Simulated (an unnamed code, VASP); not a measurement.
Ag in VASP and in the unnamed code

```
CELL_PARAMETERS angstrom
1.50194 0.86714 7.34595
-1.50194 0.86714 7.34595
0.00000 -1.73429 7.34595
ATOMIC_POSITIONS crystal
Ag 0.22228 0.22228 0.22228
Ag 0.77772 0.77772 0.77772
Ag 0.00000 0.00000 0.00000
```

Alike in both runs: task single point; functional LDA; k mesh 10 × 10 × 10; occupations fermi-dirac, width 0.05 eV; no spin polarisation.

```csv
,VASP,unnamed code
version,VASP 6.6.1,unnamed code
potentials or method,"VASP PAW LDA potentials, release 64 (Ag)",unnamed-code PAW
plane-wave cutoff (eV),520,420
valence electrons in the cell,33,57
```

VASP gave:

* gap on the k mesh at the Fermi level (eV): none
* pressure (GPa): -14.4
* traceless stress, the component that is largest in VASP (GPa): -0.37

Q: Estimate the unnamed code's values.

A: gap on the k mesh at the Fermi level (eV): none; pressure (GPa): -14.6; traceless stress, the component that is largest in VASP (GPa): -0.36.

LDA's correlation is that of Perdew and Zunger in VASP and of Perdew and Wang (1992) in the unnamed code. A gap of «none» marks a metal or a gap that the smearing closes. VASP's potentials hold 33 valence electrons a cell and the unnamed code's 57, so a difference there can come from the potentials and not from the codes.

How long it took:

|  | VASP | unnamed code |
| --- | --- | --- |
| wall time | not given | 6 s |
| run on | 1 core | 2 threads |
| processor | Intel Xeon 6975P-C (Granite Rapids) | AMD EPYC 7R13 (Zen 3) |
| launch command | `mpirun -np 1 vasp_std > vasp.out` | `dft run input.yaml --threads 2 --pin off --max-ram 5632MiB --backend cpu --events-out ev --progress --plain --runs-dir out` |

Each run was timed once on a shared host, so it is rough. A time includes anything else that the run computed. The unnamed code was a development build. These times show the scale of the cost.
